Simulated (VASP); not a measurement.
ZnSnN2:

```
Zn Sn N
1.0
     3.05694    0.00000    0.00000
     0.00000    3.05694    0.00000
     0.00000    0.00000    6.55454
Zn Sn N
1 1 2
Direct
  0.50000 0.50000 0.00000
  0.00000 0.00000 0.50000
  0.50000 0.50000 0.26603
  0.50000 0.50000 0.73397
```

The cell was generated, and may not be a known phase.

```yaml
Program: VASP 6.6.1
Task: relaxation of cell and atoms
Functional: PBE
Potentials_or_basis: VASP PAW PBE potentials, release 64 (Zn, Sn_d, N)
Cutoff: 600 eV
k_mesh: 5 × 5 × 2
Occupations: gaussian, width 0.15 eV
Spin: no spin polarisation
```

At the start: pressure -0.9 GPa; volume 15.31 Å³/atom.

Problem. How do energy, volume and symmetry change on relaxing?

Solution. Over 10 steps the energy falls by 244.2 meV/atom and the volume is 14.03 Å³/atom (-8.4 %); space group P4/mmm (No. 123, to 0.1 Å) before and after.

The path:
| step | energy change (eV) | largest force (eV/Å) | pressure (GPa) | volume (Å³) |
| --- | --- | --- | --- | --- |
| 1 | 0.0000 | 3.4075 | -0.90 | 61.25 |
| 2 | -0.6779 | 0.7089 | -7.60 | 60.50 |
| 3 | -0.7221 | 0.3173 | -7.72 | 60.19 |
| 4 | -0.5072 | 2.4279 | 9.52 | 52.96 |
| 5 | -0.9008 | 1.1468 | -3.21 | 57.28 |
| 6 | -0.9022 | 1.2367 | -2.71 | 57.05 |
| 7 | -0.9549 | 0.6471 | 2.16 | 55.51 |
| 8 | -0.9765 | 0.0809 | 0.23 | 56.02 |
| 9 | -0.9765 | 0.0540 | 0.29 | 56.00 |
| 10 | -0.9769 | 0.0499 | -0.15 | 56.13 |

Final structure:
```cif
data_structure
_symmetry_space_group_name_H-M 'P 1'
_symmetry_Int_Tables_number 1
_cell_length_a 3.0204
_cell_length_b 3.0204
_cell_length_c 6.1529
_cell_angle_alpha 90.000
_cell_angle_beta 90.000
_cell_angle_gamma 90.000
_cell_volume 56.13
loop_
_atom_site_label
_atom_site_type_symbol
_atom_site_fract_x
_atom_site_fract_y
_atom_site_fract_z
_atom_site_occupancy
Zn1 Zn 0.50000 0.50000 0.00000 1
Sn1 Sn 0.00000 0.00000 0.50000 1
N1 N 0.50000 0.50000 0.29965 1
N2 N 0.50000 0.50000 0.70035 1
```

Caveat: the k points lie up to 0.51 Å⁻¹ apart in the final cell, too coarse for converged energies and pressures of a metal; the relaxation stopped at a loose force limit of 0.08 eV/Å, so its end isn't a converged minimum.

Run time: the PBE cell relaxation behind this (4 atoms in its input) took 2.2 min on one MPI rank of Intel Xeon 8481C. The command was `mpirun -np 1 vasp_std > vasp.out`. The host was shared, so the time is rough.
